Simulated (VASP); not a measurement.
# TeW2Se3 (an interface model) in VASP: single point with PBEsol

Aim: the single point of TeW2Se3 (an interface model) with PBEsol.

Program: VASP 6.6.1. These are calculated values, not measurements. Logs are shortened: lines on timing, memory, paths and dates and some standing lists are left out, and cuts for length are marked.

## Step 1: The cell of the first run

The cell holds layers of an interface, 6 atoms: a = 3.303 Å, b = 3.303 Å, c = 25.040 Å, α = 90.00°, β = 90.00°, γ = 120.00°.

## Step 2: Single point, PBEsol

Contents of INCAR:

```
ALGO = Normal ; DIPOL = 0.5 0.5 0.498
EDIFF = 1E-6 ; ENCUT = 400
GGA = PS ; GGA_COMPAT = F
IDIPOL = 3 ; ISIF = 2
ISMEAR = 0 ; LASPH = T
LCHARG = F ; LDIPOL = T
LREAL = F ; LWAVE = F
NBANDS = 35 ; NELM = 120
NELMDL = -8 ; PREC = Accurate
SIGMA = 0.04
```

Contents of KPOINTS:

```
k-points
0
Gamma
  12 12 1
```

Contents of POSCAR:

```
TeW2Se3
1.0
    3.3033090957      0.0000000000      0.0000000000
   -1.6516545479      2.8607495934      0.0000000000
    0.0000000000      0.0000000000     25.0400000000
Se W Te
3 2 1
Direct
    0.6666666667      0.3333333333      0.3047035047
    0.6666666667      0.3333333333      0.4370441963
    0.0000000000      0.0000000000      0.5567516820
    0.3333333333      0.6666666667      0.3709270971
    0.3333333333      0.6666666667      0.6223813095
    0.0000000000      0.0000000000      0.6982081848
```

Potentials or basis: VASP PAW PBE potentials, release 64 (Se, W_sv, Te).

Run with:

```
cat potpaw_PBE.64/Se/POTCAR potpaw_PBE.64/W_sv/POTCAR potpaw_PBE.64/Te/POTCAR > POTCAR
mpirun -np 1 vasp_std > vasp.out
```

OUTCAR:

```text
EDIFF = 1E-6
   ENCUT = 400
   GGA = PS
   ISIF = 2
   ISMEAR = 0
   LASPH = T
   LREAL = F
   NELM = 120
   NELMDL = -8
   PREC = Accurate

 ion  position               nearest neighbor table
   1  0.667  0.333  0.305-   4 2.53   4 2.53   4 2.53
   2  0.667  0.333  0.437-   4 2.53   4 2.53   4 2.53
   3  0.000  0.000  0.557-   5 2.52   5 2.52   5 2.52
   4  0.333  0.667  0.371-   2 2.53   2 2.53   2 2.53   1 2.53   1 2.53   1 2.53
   5  0.333  0.667  0.622-   3 2.52   3 2.52   3 2.52   6 2.69   6 2.69   6 2.69
   6  0.000  0.000  0.698-   5 2.69   5 2.69   5 2.69

  LATTYP: Found a hexagonal cell.
 ALAT       =     3.3033090957
 C/A-ratio  =     7.5802776169

  Lattice vectors:

 A1 = (   3.3033090957,   0.0000000000,   0.0000000000)
 A2 = (  -1.6516545479,   2.8607495934,   0.0000000000)
 A3 = (   0.0000000000,   0.0000000000,  25.0400000000)

Analysis of symmetry for initial positions (statically):
=====================================================================
 Subroutine PRICEL returns:
 Original cell was already a primitive cell.

 Routine SETGRP: Setting up the symmetry group for a
 hexagonal supercell.

 Subroutine GETGRP returns: Found  6 space group operations
 (whereof  6 operations were pure point group operations)
 out of a pool of 24 trial point group operations.

The static configuration has the point symmetry C_3v.

Analysis of symmetry for dynamics (positions and initial velocities):
=====================================================================
 Subroutine PRICEL returns:
 Original cell was already a primitive cell.

 Routine SETGRP: Setting up the symmetry group for a
 hexagonal supercell.

 Subroutine GETGRP returns: Found  6 space group operations
 (whereof  6 operations were pure point group operations)
 out of a pool of 24 trial point group operations.

The dynamic configuration has the point symmetry C_3v.

 Subroutine INISYM returns: Found  6 space group operations
 (whereof  6 operations are pure point group operations),
 and found     1 'primitive' translations

----------------------------------------------------------------------------------------

                                     Primitive cell

  volume of cell :     236.6265

  direct lattice vectors                    reciprocal lattice vectors
     3.303309096  0.000000000  0.000000000     0.302726742  0.174779366  0.000000000
    -1.651654548  2.860749593  0.000000000     0.000000000  0.349558732  0.000000000
     0.000000000  0.000000000 25.040000000     0.000000000  0.000000000  0.039936102

  length of vectors
     3.303309096  3.303309096 25.040000000     0.349558732  0.349558732  0.039936102

  position of ions in fractional coordinates (direct lattice)
     0.666666667  0.333333333  0.304703505
     0.666666667  0.333333333  0.437044196
     0.000000000  0.000000000  0.556751682
     0.333333333  0.666666667  0.370927097
     0.333333333  0.666666667  0.622381309
     0.000000000  0.000000000  0.698208185

  ion indices of the primitive-cell ions
   primitive index   ion index
                 1           1
                 2           2
                 3           3
                 4           4
                 5           5
                 6           6

----------------------------------------------------------------------------------------

 KPOINTS: k-points

Automatic generation of k-mesh.
 Grid dimensions read from file:
 generate k-points for:   12   12    1

 Generating k-lattice:

  Cartesian coordinates                     Fractional coordinates (reciprocal lattice)
     0.025227228  0.014564947  0.000000000     0.083333333  0.000000000  0.000000000
     0.000000000  0.029129894  0.000000000     0.000000000  0.083333333  0.000000000
     0.000000000  0.000000000  0.039936102     0.000000000  0.000000000  1.000000000

  Length of vectors
     0.029129894  0.029129894  0.039936102

  Shift w.r.t. Gamma in fractional coordinates (k-lattice)
     0.000000000  0.000000000  0.000000000

 Subroutine IBZKPT returns following result:
 ===========================================

 Found     19 irreducible k-points:

 Following reciprocal coordinates:
            Coordinates               Weight
  0.000000  0.000000  0.000000      1.000000
  0.083333  0.000000  0.000000      6.000000
  0.166667  0.000000  0.000000      6.000000
  0.250000  0.000000  0.000000      6.000000
  0.333333  0.000000  0.000000      6.000000
  0.416667  0.000000  0.000000      6.000000
[... 11 lines left out ...]
  0.333333  0.250000  0.000000     12.000000
  0.333333  0.333333  0.000000      2.000000
   k-points           NKPTS =     19   k-points in BZ     NKDIM =     19   number of bands    NBANDS=     35
   number of dos      NEDOS =    301   number of ions     NIONS =      6
   total plane-waves  NPLWV =  96768
   dimension x,y,z NGX =    24 NGY =   24 NGZ =  168
   dimension x,y,z NGXF=    48 NGYF=   48 NGZF=  336
   ions per type =               3   2   1
   NGX,Y,Z   is equivalent  to a cutoff of  12.08, 12.08, 11.15 a.u.
   NGXF,Y,Z  is equivalent  to a cutoff of  24.16, 24.16, 22.31 a.u.
 SYSTEM =  unknown system
   PREC   = accura    normal or accurate (medium, high low for compatibility)
   ISTART =      0    job   : 0-new  1-cont  2-samecut
   ICHARG =      2    charge: 1-file 2-atom 10-const
   ISPIN  =      1    spin polarized calculation?
   LNONCOLLINEAR =      F non collinear calculations
   LSORBIT =      F    spin-orbit coupling
   LASPH  =      T    aspherical Exc in radial PAW
   ENCUT  =  400.0 eV  29.40 Ry    5.42 a.u.   5.39  5.39 40.83*2*pi/ulx,y,z
   NELM   =    120;   NELMIN=  2; NELMDL= -8     # of ELM steps
   EDIFF  = 0.1E-05   stopping-criterion for ELM
   LREAL  =      F    real-space projection
   EDIFFG = 0.1E-04   stopping-criterion for IOM
   NSW    =      0    number of steps for IOM
   IBRION =     -1    ionic relax: 0-MD 1-quasi-New 2-CG
   NFREE  =      0    steps in history (QN), initial steepest desc. (CG)
   ISIF   =      2    stress and relaxation
   ISYM   =      2    0-nonsym 1-usesym 2-fastsym
   POTIM  = 0.5000    time-step for ionic-motion
   TEBEG  =    0.0;   TEEND  =   0.0 temperature during run
   PSTRESS=    0.0 pullay stress
   NELECT =      52.0000    total number of electrons
   NUPDOWN=      -1.0000    fix difference up-down
   EMIN   =  10.00;   EMAX   =-10.00  energy-range for DOS
   EFERMI =   0.00;   METHOD = LEGACY
   ISMEAR =     0;   SIGMA  =   0.04  broadening in eV -4-tet -1-fermi 0-gaus
   EFERMI_NEDOS =   21; number of points for ismear=-14 and -15
   IALGO  =     38    algorithm
   IMIX   =      4    mixing-type and parameters
     AMIX     =   0.40;   BMIX     =  1.00
     AMIX_MAG =   1.60;   BMIX_MAG =  1.00
  volume/ion in A,a.u.               =      39.44       266.14
  Fermi-wavevector in a.u.,A,eV,Ry     =   0.987919  1.866897 13.279077  0.975985
  Thomas-Fermi vector in A             =   2.119408
   LORBIT       =      0    0 simple, 1 ext, 2 COOP (PROOUT), +10 PAW based schemes
   GGA     = PS    functional components
   LHFCALC =     F    Hartree Fock is set to
   AEXX    =    0.0000 exact exchange contribution
   IVDW    =     0    specifies the selected vdW correction
   LEPSILON=     F    determine dielectric tensor
   LRPA    =     F    only Hartree local field effects (RPA)
 non-spin polarized calculation
 Gauss-broadening in eV      SIGMA  =   0.04
  energy-cutoff  :      400.00
  volume of cell :      236.63
 maximum number of plane-waves:      4353
 NGX is ok and might be reduce to    24
   NGX = 11   NGY = 11   NGZ = 81

 dipolmoment           0.000000      0.000000      0.000005 electrons x Angstroem

 number of electron      51.9999990 magnetization

 dipolmoment           0.000000      0.000000     -0.035153 electrons x Angstroem

 Free energy of the ion-electron system (eV)
  ---------------------------------------------------
  ext. energy  EPLUGINS =         0.00000000
  ---------------------------------------------------
  free energy    TOTEN  =       -45.22295796 eV

  energy without entropy =      -45.22295796  energy(sigma->0) =      -45.22295796

 E-fermi :   1.9645     XC(G=0):  -6.1869

 val. band max:        1.6253418405   @ k =   0.0000   0.0000   0.0000
 cond. band min:       2.5872977875   @ k =   0.1667   0.1667   0.0000
 fundamental gap:      0.9619559470
 Fermi energy:         1.9644839078

 k-point     1 :       0.0000    0.0000    0.0000
  band No.  band energies     occupation
      1     -72.7090      2.00000
      2     -72.5301      2.00000
      3     -36.9545      2.00000
      4     -36.8461      2.00000
      5     -36.8357      2.00000
      6     -36.8357      2.00000
[... 27 lines left out ...]
     34       5.3707      0.00000
     35       5.3707      0.00000

 k-point     2 :       0.0833    0.0000    0.0000
  band No.  band energies     occupation
      1     -72.7083      2.00000
      2     -72.5294      2.00000
      3     -36.9515      2.00000
      4     -36.8511      2.00000
      5     -36.8432      2.00000
      6     -36.8393      2.00000
[... 27 lines left out ...]
     34       5.2579      0.00000
     35       5.3783      0.00000

 k-point     3 :       0.1667    0.0000    0.0000
  band No.  band energies     occupation
      1     -72.7065      2.00000
      2     -72.5276      2.00000
      3     -36.9434      2.00000
      4     -36.8929      2.00000
      5     -36.8491      2.00000
      6     -36.8351      2.00000
[... 27 lines left out ...]
     34       5.2743      0.00000
     35       5.7459      0.00000
[... 533 lines left out ...]
 k-point    18 :       0.3333    0.2500    0.0000
  band No.  band energies     occupation
      1     -72.6983      2.00000
      2     -72.5194      2.00000
      3     -37.0224      2.00000
      4     -36.9540      2.00000
      5     -36.9062      2.00000
      6     -36.8349      2.00000
[... 27 lines left out ...]
     34       5.9848      0.00000
     35       6.2681      0.00000

 k-point    19 :       0.3333    0.3333    0.0000
  band No.  band energies     occupation
      1     -72.6979      2.00000
      2     -72.5191      2.00000
      3     -37.0053      2.00000
      4     -36.9805      2.00000
      5     -36.9048      2.00000
      6     -36.8171      2.00000
[... 27 lines left out ...]
     34       6.2001      0.00000
     35       6.4008      0.00000

------------------------ aborting loop because EDIFF is reached ----------------------------------------

 vacuum level on the upper side and lower side of the slab       (xc-potential included)        -0.450         0.175

  FORCE on cell =-STRESS in cart. coord.  units (eV):
  Direction    XX          YY          ZZ          XY          YZ          ZX
  --------------------------------------------------------------------------------------
  -------------------------------------------------------------------------------------
  Total        1.8996538      1.8996538      1.3431764     -0.0000000      0.0000000     -0.0000000
  in kB       12.8623895     12.8623895      9.0945296     -0.0000000      0.0000000     -0.0000000
  external PRESSURE =      11.6064362 kB  Pullay stress =       0.0000000 kB

 VOLUME and BASIS-vectors are now :
 -----------------------------------------------------------------------------
  energy-cutoff  :      400.00
  volume of cell :      236.63
      direct lattice vectors                 reciprocal lattice vectors
     3.303309096  0.000000000  0.000000000     0.302726742  0.174779366  0.000000000
    -1.651654548  2.860749593  0.000000000     0.000000000  0.349558732  0.000000000
     0.000000000  0.000000000 25.040000000     0.000000000  0.000000000  0.039936102

 POSITION                                       TOTAL-FORCE (eV/Angst)
 -----------------------------------------------------------------------------------
      1.65165      0.95358      7.62978        -0.000000      0.000000     -0.113053
      1.65165      0.95358     10.94359        -0.000000     -0.000000      0.029244
      0.00000      0.00000     13.94106        -0.000000      0.000000     -0.036848
     -0.00000      1.90717      9.28801        -0.000000      0.000000     -0.055825
     -0.00000      1.90717     15.58443         0.000000      0.000000      0.059394
      0.00000      0.00000     17.48313         0.000000      0.000000      0.117088
 -----------------------------------------------------------------------------------
    total drift:                                0.000000     -0.000000      0.000197

  FREE ENERGIE OF THE ION-ELECTRON SYSTEM (eV)
  ---------------------------------------------------
  free  energy   TOTEN  =       -45.2229579588 eV

  energy  without entropy=      -45.2229579588  energy(sigma->0) =      -45.22295796

 vacuum level on the upper side and lower side of the slab         5.756         6.370
```

Wall time 3.2 min (1 thread of Intel Xeon (Emerald Rapids), shared host); peak memory 0.35 GiB.

Results:

```yaml
Free_energy: -45.2230 eV
Largest_force: 0.117 eV/Å
Band_gap_on_the_k_mesh: 0.96 eV (least direct gap 1.54 eV)
```

Forces on the atoms (eV/Å):
```
Se   0.000  0.000 -0.113
Se   0.000  0.000  0.029
Se   0.000  0.000 -0.037
W    0.000  0.000 -0.056
W    0.000  0.000  0.059
Te   0.000  0.000  0.117
```

Caveat: the PAW data sets were made with another functional, which shifts forces and pressure a little; spin-orbit coupling is left out, which moves the levels of the heavy elements.
